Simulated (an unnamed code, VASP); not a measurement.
## Cd2Ga in VASP and in the unnamed code

POSCAR

```
Cd2Ga
1.0
    0.0000000000      3.1734102879      3.1734102879
    3.1734102879      0.0000000000      3.1734102879
    3.1734102879      3.1734102879      0.0000000000
Cd Ga
2 1
Direct
    0.2500000000      0.2500000000      0.2500000000
    0.7500000000      0.7500000000      0.7500000000
    0.0000000000      0.0000000000      0.0000000000
```

Contents of INCAR.step1:

```
SYSTEM = Cd2Ga
PREC = Accurate ; ENCUT = 600
ISMEAR = 0 ; SIGMA = 0.1
LREAL = .FALSE. ; LASPH = .TRUE.
NELM = 80 ; GGA = PE
ALGO = Normal ; EDIFF = 1E-4
LWAVE = .TRUE. ; LCHARG = .FALSE.
```

Contents of INCAR.step2:

```
SYSTEM = Cd2Ga
PREC = Accurate ; ENCUT = 600
EDIFF = 1E-6 ; ISMEAR = 0
SIGMA = 0.1 ; LREAL = .FALSE.
LASPH = .TRUE. ; NELM = 80
ALGO = Normal ; ISIF = 3
LWAVE = .FALSE. ; LCHARG = .FALSE.
METAGGA = R2SCAN ; LMIXTAU = .TRUE.
IBRION = 2 ; NSW = 100
EDIFFG = -0.01 ; ISTART = 1
```

KPOINTS

```
Automatic mesh
0
G
  12 12 12
  0 0 0
```

Input for the unnamed code:

```yaml
crystal:
  lattice:
    - [0.0, 3.1734102879, 3.1734102879]
    - [3.1734102879, 0.0, 3.1734102879]
    - [3.1734102879, 3.1734102879, 0.0]
  atoms:
    - { symbol: Cd, position: [0.25, 0.25, 0.25] }
    - { symbol: Cd, position: [0.75, 0.75, 0.75] }
    - { symbol: Ga, position: [0.0, 0.0, 0.0] }
basis:
  ecutwfc: 500
kpoints:
  mp_grid: { grid: [12, 12, 12] }
hamiltonian:
  xc: r2scan
scf:
  occupations: { method: gaussian, width: 0.1 }
output:
  forces: true
  stress: true
  eigenvalues: true
relax:
  adjacent_minimum: "off"
  f_tol: 0.01
  max_steps: 80
  cell: { stress_tol: 0.05 }
```

Alike in both runs: task relaxation of cell and atoms; functional r2SCAN; k mesh 12 × 12 × 12; occupations gaussian, width 0.1 eV; no spin polarisation.

|  | VASP | unnamed code |
| --- | --- | --- |
| version | VASP 6.6.1 | unnamed code |
| potentials or method | VASP PAW PBE potentials, release 64 (Cd, Ga_d) | scalar-relativistic, plane waves, PAW |
| plane-wave cutoff (eV) | 600 | 500 |
| valence electrons in the cell | 37 | 53 |

The unnamed code gave:

| Quantity | Value |
| --- | --- |
| gap on the k mesh at the Fermi level, each at its own relaxed structure (eV) | none |
| relaxed volume (Å³/atom) | 22.47 |
| relaxed length of the cell vector where the two differ most in proportion (Å) | 4.568 |

Task: Which values does VASP return?

Result: gap on the k mesh at the Fermi level, each at its own relaxed structure (eV): none; relaxed volume (Å³/atom): 22.52; relaxed length of the cell vector where the two differ most in proportion (Å): 4.572.

VASP's potentials were made for PBE, not for r2SCAN. A gap of «none» marks a metal or a gap that the smearing closes. VASP's potentials hold 37 valence electrons a cell and the unnamed code's 53, so a difference there can come from the potentials and not from the codes.

How long it took:

- unnamed code: 170 s of wall time on 1 thread (processor not recorded), started by `dft run input.yaml --threads 1 --pin off --max-ram 2560MiB --backend cpu --events-out ev --progress --plain --runs-dir out`.

Each time is that of a single run on a host shared with other jobs, which can slow it. The unnamed code's time covers its whole relaxation, of 5 steps. The unnamed code was a development build.
